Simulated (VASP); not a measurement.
# Mn3Cu (Pm-3m) in VASP: further runs

The runs below take Mn3Cu through single point, relaxation of cell and atoms, with PBE, r2SCAN.

Everything below comes from runs of VASP 6.6.1. Logs are shortened: lines on timing, memory, paths and dates and some standing lists are left out, and cuts for length are marked.

## 1. The cell of the first run

The structure is cubic, space group Pm-3m (No. 221). The conventional cell has a = 3.525 Å, b = 3.525 Å, c = 3.525 Å, α = 90.00°, β = 90.00°, γ = 90.00°. Within 3.3 Å of Mn (site symmetry 4/mmm) lie 8 Mn at 2.49 Å and 4 Cu at 2.49 Å. Cu (site symmetry m-3m) has 12 Mn at 2.49 Å within 3.3 Å.

## 2. Single point, PBE

The input, INCAR:

```
ALGO = Fast
EDIFF = 1E-6
ENCUT = 520
GGA = PE
ISIF = 2
ISMEAR = 0
LASPH = T
LCHARG = F
LREAL = F
LWAVE = F
NBANDS = 33
NELM = 100
PREC = Accurate
SIGMA = 0.1
```

The input, KPOINTS:

```
k-points
0
Gamma
  12 12 12
```

The input, POSCAR:

```
Mn3Cu
1.0
    3.5252229221      0.0000000000      0.0000000000
    0.0000000000      3.5252229221      0.0000000000
    0.0000000000      0.0000000000      3.5252229221
Mn Cu
3 1
Direct
    0.0000000000      0.5000000000      0.5000000000
    0.5000000000      0.0000000000      0.5000000000
    0.5000000000      0.5000000000      0.0000000000
    0.0000000000      0.0000000000      0.0000000000
```

Potentials or basis: VASP PAW PBE potentials, release 64 (Mn_pv, Cu).

Run with:

```console
> cat potpaw_PBE.64/Mn_pv/POTCAR potpaw_PBE.64/Cu/POTCAR > POTCAR
> mpirun -np 1 vasp_std > vasp.out
```

OUTCAR:

```text
EDIFF = 1E-6
   ENCUT = 520
   GGA = PE
   ISIF = 2
   ISMEAR = 0
   LASPH = T
   LREAL = F
   NELM = 100
   PREC = Accurate

 ion  position               nearest neighbor table
   1  0.000  0.500  0.500-   2 2.49   3 2.49   4 2.49   3 2.49   4 2.49   2 2.49   4 2.49   4 2.49
                             2 2.49   3 2.49   3 2.49   2 2.49
   2  0.500  0.000  0.500-   1 2.49   3 2.49   4 2.49   3 2.49   4 2.49   1 2.49   3 2.49   3 2.49
                             1 2.49   4 2.49   4 2.49   1 2.49
   3  0.500  0.500  0.000-   1 2.49   2 2.49   4 2.49   1 2.49   2 2.49   2 2.49   4 2.49   2 2.49
                             1 2.49   4 2.49   1 2.49   4 2.49
   4  0.000  0.000  0.000-   1 2.49   2 2.49   3 2.49   1 2.49   2 2.49   1 2.49   3 2.49   1 2.49
                             2 2.49   3 2.49   2 2.49   3 2.49

  LATTYP: Found a simple cubic cell.
 ALAT       =     3.5252229221

  Lattice vectors:

 A1 = (   3.5252229221,   0.0000000000,   0.0000000000)
 A2 = (   0.0000000000,   3.5252229221,   0.0000000000)
 A3 = (   0.0000000000,   0.0000000000,   3.5252229221)

Analysis of symmetry for initial positions (statically):
=====================================================================
 Subroutine PRICEL returns:
 Original cell was already a primitive cell.

 Routine SETGRP: Setting up the symmetry group for a
 simple cubic supercell.

 Subroutine GETGRP returns: Found 48 space group operations
 (whereof 48 operations were pure point group operations)
 out of a pool of 48 trial point group operations.

The static configuration has the point symmetry O_h .

Analysis of symmetry for dynamics (positions and initial velocities):
=====================================================================
 Subroutine PRICEL returns:
 Original cell was already a primitive cell.

 Routine SETGRP: Setting up the symmetry group for a
 simple cubic supercell.

 Subroutine GETGRP returns: Found 48 space group operations
 (whereof 48 operations were pure point group operations)
 out of a pool of 48 trial point group operations.

The dynamic configuration has the point symmetry O_h .

 Subroutine INISYM returns: Found 48 space group operations
 (whereof 48 operations are pure point group operations),
 and found     1 'primitive' translations

----------------------------------------------------------------------------------------

                                     Primitive cell

  volume of cell :      43.8086

  direct lattice vectors                    reciprocal lattice vectors
     3.525222922  0.000000000  0.000000000     0.283670004  0.000000000  0.000000000
     0.000000000  3.525222922  0.000000000     0.000000000  0.283670004  0.000000000
     0.000000000  0.000000000  3.525222922     0.000000000  0.000000000  0.283670004

  length of vectors
     3.525222922  3.525222922  3.525222922     0.283670004  0.283670004  0.283670004

  position of ions in fractional coordinates (direct lattice)
     0.000000000  0.500000000  0.500000000
     0.500000000  0.000000000  0.500000000
     0.500000000  0.500000000  0.000000000
     0.000000000  0.000000000  0.000000000

  ion indices of the primitive-cell ions
   primitive index   ion index
                 1           1
                 2           2
                 3           3
                 4           4

----------------------------------------------------------------------------------------

 KPOINTS: k-points

Automatic generation of k-mesh.
 Grid dimensions read from file:
 generate k-points for:   12   12   12

 Generating k-lattice:

  Cartesian coordinates                     Fractional coordinates (reciprocal lattice)
     0.023639167  0.000000000  0.000000000     0.083333333  0.000000000  0.000000000
     0.000000000  0.023639167  0.000000000     0.000000000  0.083333333  0.000000000
     0.000000000  0.000000000  0.023639167     0.000000000  0.000000000  0.083333333

  Length of vectors
     0.023639167  0.023639167  0.023639167

  Shift w.r.t. Gamma in fractional coordinates (k-lattice)
     0.000000000  0.000000000  0.000000000

 Subroutine IBZKPT returns following result:
 ===========================================

 Found     84 irreducible k-points:

 Following reciprocal coordinates:
            Coordinates               Weight
  0.000000  0.000000  0.000000      1.000000
  0.083333  0.000000  0.000000      6.000000
  0.166667  0.000000  0.000000      6.000000
  0.250000  0.000000  0.000000      6.000000
  0.333333  0.000000  0.000000      6.000000
  0.416667  0.000000  0.000000      6.000000
[... 16 lines left out ...]
  0.333333  0.333333  0.000000     12.000000
  0.416667  0.333333  0.000000     24.000000
 [... further k-points ...]
   k-points           NKPTS =     84   k-points in BZ     NKDIM =     84   number of bands    NBANDS=     33
   number of dos      NEDOS =    301   number of ions     NIONS =      4
   total plane-waves  NPLWV =  21952
   dimension x,y,z NGX =    28 NGY =   28 NGZ =   28
   dimension x,y,z NGXF=    56 NGYF=   56 NGZF=   56
   ions per type =               3   1
   NGX,Y,Z   is equivalent  to a cutoff of  13.20, 13.20, 13.20 a.u.
   NGXF,Y,Z  is equivalent  to a cutoff of  26.41, 26.41, 26.41 a.u.
 SYSTEM =  unknown system
   PREC   = accura    normal or accurate (medium, high low for compatibility)
   ISTART =      0    job   : 0-new  1-cont  2-samecut
   ICHARG =      2    charge: 1-file 2-atom 10-const
   ISPIN  =      1    spin polarized calculation?
   LNONCOLLINEAR =      F non collinear calculations
   LSORBIT =      F    spin-orbit coupling
   LASPH  =      T    aspherical Exc in radial PAW
   ENCUT  =  520.0 eV  38.22 Ry    6.18 a.u.   6.55  6.55  6.55*2*pi/ulx,y,z
   NELM   =    100;   NELMIN=  2; NELMDL= -5     # of ELM steps
   EDIFF  = 0.1E-05   stopping-criterion for ELM
   LREAL  =      F    real-space projection
   EDIFFG = 0.1E-04   stopping-criterion for IOM
   NSW    =      0    number of steps for IOM
   IBRION =     -1    ionic relax: 0-MD 1-quasi-New 2-CG
   NFREE  =      0    steps in history (QN), initial steepest desc. (CG)
   ISIF   =      2    stress and relaxation
   ISYM   =      2    0-nonsym 1-usesym 2-fastsym
   POTIM  = 0.5000    time-step for ionic-motion
   TEBEG  =    0.0;   TEEND  =   0.0 temperature during run
   PSTRESS=    0.0 pullay stress
   NELECT =      50.0000    total number of electrons
   NUPDOWN=      -1.0000    fix difference up-down
   EMIN   =  10.00;   EMAX   =-10.00  energy-range for DOS
   EFERMI =   0.00;   METHOD = LEGACY
   ISMEAR =     0;   SIGMA  =   0.10  broadening in eV -4-tet -1-fermi 0-gaus
   EFERMI_NEDOS =   21; number of points for ismear=-14 and -15
   IALGO  =     68    algorithm
   IMIX   =      4    mixing-type and parameters
     AMIX     =   0.40;   BMIX     =  1.00
     AMIX_MAG =   1.60;   BMIX_MAG =  1.00
  volume/ion in A,a.u.               =      10.95        73.91
  Fermi-wavevector in a.u.,A,eV,Ry     =   1.710849  3.233035 39.824293  2.927003
  Thomas-Fermi vector in A             =   2.789072
   LORBIT       =      0    0 simple, 1 ext, 2 COOP (PROOUT), +10 PAW based schemes
   GGA     = PE    functional components
   LHFCALC =     F    Hartree Fock is set to
   AEXX    =    0.0000 exact exchange contribution
   IVDW    =     0    specifies the selected vdW correction
   LEPSILON=     F    determine dielectric tensor
   LRPA    =     F    only Hartree local field effects (RPA)
 non-spin polarized calculation
 RMM-DIIS sequential band-by-band and
 Gauss-broadening in eV      SIGMA  =   0.10
  energy-cutoff  :      520.00
  volume of cell :       43.81
 maximum number of plane-waves:      1208
 NGX is ok and might be reduce to    28

 number of electron      50.0000070 magnetization

 Free energy of the ion-electron system (eV)
  ---------------------------------------------------
  ext. energy  EPLUGINS =         0.00000000
  ---------------------------------------------------
  free energy    TOTEN  =       -29.60930477 eV

  energy without entropy =      -29.57735052  energy(sigma->0) =      -29.59332764

 E-fermi :  10.0633     XC(G=0): -13.7347

 val. band max:       10.0597293060   @ k =   0.3333   0.0833   0.0833
 cond. band min:      10.0748303139   @ k =   0.3333   0.1667   0.0833
 fundamental gap:      0.0151010079
 Fermi energy:        10.0633313031

 k-point     1 :       0.0000    0.0000    0.0000
  band No.  band energies     occupation
      1     -38.3325      2.00000
      2     -38.3325      2.00000
      3     -38.3325      2.00000
      4     -38.0382      2.00000
      5     -38.0382      2.00000
      6     -38.0382      2.00000
[... 25 lines left out ...]
     32      12.6527      0.00000
     33      12.6527      0.00000

 k-point     2 :       0.0833    0.0000    0.0000
  band No.  band energies     occupation
      1     -38.3278      2.00000
      2     -38.3278      2.00000
      3     -38.3253      2.00000
      4     -38.0396      2.00000
      5     -38.0396      2.00000
      6     -38.0388      2.00000
[... 25 lines left out ...]
     32      13.1822      0.00000
     33      13.1822      0.00000

 k-point     3 :       0.1667    0.0000    0.0000
  band No.  band energies     occupation
      1     -38.3144      2.00000
      2     -38.3144      2.00000
      3     -38.3039      2.00000
      4     -38.0441      2.00000
      5     -38.0441      2.00000
      6     -38.0403      2.00000
[... 25 lines left out ...]
     32      14.1009      0.00000
     33      14.1009      0.00000

 k-point     4 :       0.2500    0.0000    0.0000
  band No.  band energies     occupation
      1     -38.2943      2.00000
      2     -38.2943      2.00000
      3     -38.2697      2.00000
      4     -38.0520      2.00000
      5     -38.0520      2.00000
      6     -38.0425      2.00000
[... 673 lines left out ...]
     32      15.0866      0.00000
     33      15.3305      0.00000

 k-point    23 :       0.3333    0.3333    0.0000
  band No.  band energies     occupation
      1     -38.3056      2.00000
      2     -38.2084      2.00000
      3     -38.1998      2.00000
      4     -38.1276      2.00000
      5     -38.0692      2.00000
      6     -38.0491      2.00000
[... 25 lines left out ...]
     32      13.2039      0.00000
     33      15.9416      0.00000

 k-point    24 :       0.4167    0.3333    0.0000
  band No.  band energies     occupation
      1     -38.2949      2.00000
      2     -38.2434      2.00000
      3     -38.1729      2.00000
      4     -38.1065      2.00000
      5     -38.0752      2.00000
      6     -38.0677      2.00000
[... 25 lines left out ...]
     32      13.5257      0.00000
     33      14.9683      0.00000

 [... further k-points ...]
[... 5 lines left out ...]
  --------------------------------------------------------------------------------------
  -------------------------------------------------------------------------------------
  Total        0.0717361      0.0717361      0.0717361      0.0000000      0.0000000     -0.0000000
  in kB        2.6235459      2.6235459      2.6235459      0.0000000      0.0000000     -0.0000000
  external PRESSURE =       2.6235459 kB  Pullay stress =       0.0000000 kB

 VOLUME and BASIS-vectors are now :
 -----------------------------------------------------------------------------
  energy-cutoff  :      520.00
  volume of cell :       43.81
      direct lattice vectors                 reciprocal lattice vectors
     3.525222922  0.000000000  0.000000000     0.283670004  0.000000000  0.000000000
     0.000000000  3.525222922  0.000000000     0.000000000  0.283670004  0.000000000
     0.000000000  0.000000000  3.525222922     0.000000000  0.000000000  0.283670004

 POSITION                                       TOTAL-FORCE (eV/Angst)
 -----------------------------------------------------------------------------------
      0.00000      1.76261      1.76261         0.000000      0.000000      0.000000
      1.76261      0.00000      1.76261         0.000000      0.000000      0.000000
      1.76261      1.76261      0.00000         0.000000      0.000000      0.000000
      0.00000      0.00000      0.00000         0.000000      0.000000      0.000000
 -----------------------------------------------------------------------------------
    total drift:                                0.000000      0.000000      0.000000

  FREE ENERGIE OF THE ION-ELECTRON SYSTEM (eV)
  ---------------------------------------------------
  free  energy   TOTEN  =       -29.6093047682 eV

  energy  without entropy=      -29.5773505160  energy(sigma->0) =      -29.59332764
```

Run time: 1.9 min. Hardware: 1 thread of Oxide Virtual Turin-like, shared host; peak memory 0.19 GiB.

What came out:

- Free energy: -29.6093 eV
- Pressure: 0.3 GPa
- Band gap on the k mesh: zero (bands 25 and 26 overlap by 1.28 eV)

Caveat: the run has no spin polarisation. Spin polarisation is off, so any magnetic state and its effect on volume and gap are missing.

## 3. Single point, r2SCAN

This run uses another cell than the first one, of 11.04 Å³/atom.

The input, POSCAR:

```
Mn3Cu
1.0
    3.5343305851      0.0000000000      0.0000000000
    0.0000000000      3.5343305851      0.0000000000
    0.0000000000      0.0000000000      3.5343305851
Mn Cu
3 1
Direct
    0.0000000000      0.5000000000      0.5000000000
    0.5000000000      0.0000000000      0.5000000000
    0.5000000000      0.5000000000      0.0000000000
    0.0000000000      0.0000000000      0.0000000000
```

The input, INCAR.step1:

```
PREC = Accurate
ENCUT = 520
ISMEAR = 0
SIGMA = 0.1
LREAL = False
LASPH = True
NELM = 80
NBANDS = 33
GGA = PE
ALGO = Normal
EDIFF = 1E-4
LWAVE = True
LCHARG = False
```

The input, INCAR.step2:

```
PREC = Accurate
ENCUT = 520
EDIFF = 1E-6
ISMEAR = 0
SIGMA = 0.1
LREAL = False
LASPH = True
NELM = 80
ALGO = Normal
ISIF = 2
LWAVE = False
LCHARG = False
METAGGA = R2SCAN
LMIXTAU = True
NBANDS = 33
ISTART = 1
```

The input, KPOINTS:

```
Automatic mesh
0
Gamma
  12 12 12
```

Potentials or basis: VASP PAW PBE potentials, release 64 (Mn_pv, Cu).

Run with:

```console
> cat potpaw_PBE.64/Mn_pv/POTCAR potpaw_PBE.64/Cu/POTCAR > POTCAR
> cp INCAR.step1 INCAR
> mpirun -np 1 vasp_std > vasp.out
> cp INCAR.step2 INCAR
> mpirun -np 1 vasp_std > vasp.out
```

Run time: 5.7 min. Hardware: 1 thread of Oxide Virtual Turin-like, shared host; peak memory 0.2 GiB.

It converged, with:

```yaml
Free_energy: -52.7377 eV
Pressure: -8.7 GPa
Band_gap_on_the_k_mesh: zero (bands 25 and 26 overlap by 1.36 eV)
```

Levels at points of the mesh, in eV from the Fermi level:
```
           k point  band 23  band 24  band 25  band 26  band 27  band 28
(0.00, 0.00, 0.00)     0.46     0.46     1.00     1.00     1.36     1.67
(0.50, 0.00, 0.00)    -0.90    -0.82    -0.20    -0.05    -0.05     0.12
(0.50, 0.50, 0.00)    -0.97    -0.97    -0.50    -0.35    -0.35     0.16
(0.50, 0.50, 0.50)    -0.60    -0.60     0.05     0.36     0.36     0.36
```

Caveat: the cell stands under tension; the PAW data sets were made with another functional, which shifts forces and pressure a little; the run has no spin polarisation. Spin polarisation is off, so any magnetic state and its effect on volume and gap are missing.

[end of part 1 of 2]

The gap in the log of VASP goes by the Fermi energy; the results here count the filled bands.